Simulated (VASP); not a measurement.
Set up this calculation in VASP 6.6.1, as the native input.

- Task: single point
- Functional: PBE
- Potentials or basis: VASP PAW PBE potentials, release 64 (Ge_d, Sn_d)
- Cutoff: 520 eV
- k mesh: 6 × 6 × 2
- Occupations: fermi-dirac, width 0.02 eV
- Spin: no spin polarisation
- Dipole correction: no
- Further INCAR settings: ALGO = Normal; EDIFF = 1e-06; NBANDS = 51

The structure of Sn5Ge lies in POSCAR:

```
Sn5Ge
1.0
    4.5519137646      0.0000000000      0.0000000000
   -2.2759568823      3.9420729559      0.0000000000
    0.0000000000      0.0000000000     11.1084316649
Ge Sn
1 5
Direct
    0.0000000000      0.0000000000     -0.0008948992
    0.6666666667      0.3333333333      0.6727183720
    0.3333333333      0.6666666667      0.3280768602
    0.6666666667      0.3333333333      0.9288297058
    0.3333333333      0.6666666667      0.5828803769
    0.0000000000      0.0000000000      0.2383895844
```

The input as run:

INCAR

```
SYSTEM = Sn5Ge
ALGO = Normal ; EDIFF = 1E-6
ENCUT = 520 ; GGA = PE
ISIF = 2 ; ISMEAR = -1
LASPH = .True. ; LCHARG = .False.
LREAL = .False. ; LWAVE = .False.
NBANDS = 51 ; NELM = 100
PREC = Accurate ; SIGMA = 0.02
```

KPOINTS

```
k-points
0
Gamma
  6 6 2
  0 0 0
```

Potentials or basis: VASP PAW PBE potentials, release 64 (Ge_d, Sn_d).

Run with:

```bash
$ cat potpaw_PBE.64/Ge_d/POTCAR potpaw_PBE.64/Sn_d/POTCAR > POTCAR
$ mpirun -np 1 vasp_std > vasp.out
```

Results of the run:

| Quantity | Value |
| --- | --- |
| Pressure | 1.7 GPa |
| Largest force | 0.076 eV/Å |
| Band gap on the k mesh | zero (bands 42 and 43 overlap by 0.25 eV) |

Caveat: semilocal functionals underestimate gaps, and a narrow one can read as zero; spin-orbit coupling is left out, which moves the levels of the heavy elements.

It took 4.8 min on 1 thread of Intel Xeon 8259CL, on a shared host, peak memory 0.37 GiB.
